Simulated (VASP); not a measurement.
TiPd, 2 atoms in the cell. Symmetry: P4/mmm, No. 123, tetragonal system. The conventional cell has a = 3.100 Å, b = 3.100 Å, c = 3.339 Å, α = 90.00°, β = 90.00°, γ = 90.00°. Ti (site symmetry 4/mmm) has 8 Pd at 2.76 Å and 6 Ti at 3.10 to 3.34 Å within 3.6 Å. Within 3.6 Å of Pd (site symmetry 4/mmm) lie 8 Ti at 2.76 Å and 6 Pd at 3.10 to 3.34 Å.  This cell differs from its parent crystal: strain -0.025 along x and y, +0.050 along z.

* Program: VASP 6.6.1
* Task: single point
* Functional: PBEsol
* Potentials or basis: VASP PAW PBE potentials, release 64 (Ti_sv, Pd)
* Cutoff: 520 eV
* k mesh: 16 × 16 × 16
* Occupations: gaussian, width 0.15 eV
* Spin: no spin polarisation
* Dipole correction: no
* Further INCAR settings: ALGO = Fast; EDIFF = 1e-07; NBANDS = 18

Potentials or basis: VASP PAW PBE potentials, release 64 (Ti_sv, Pd).

Command:

```bash
$ cat potpaw_PBE.64/Ti_sv/POTCAR potpaw_PBE.64/Pd/POTCAR > POTCAR
$ mpirun -np 1 vasp_std > vasp.out
```

Hardware: 1 thread of Intel(R) Xeon(R) 6975P-C (Granite Rapids) (shared host).

Task: How long does it take, and how much memory?

Result: It took 3.1 min on 1 thread of Intel(R) Xeon(R) 6975P-C (Granite Rapids), with other jobs on the host, peak memory 0.35 GiB. Counts: scf iterations 35, k points 405.
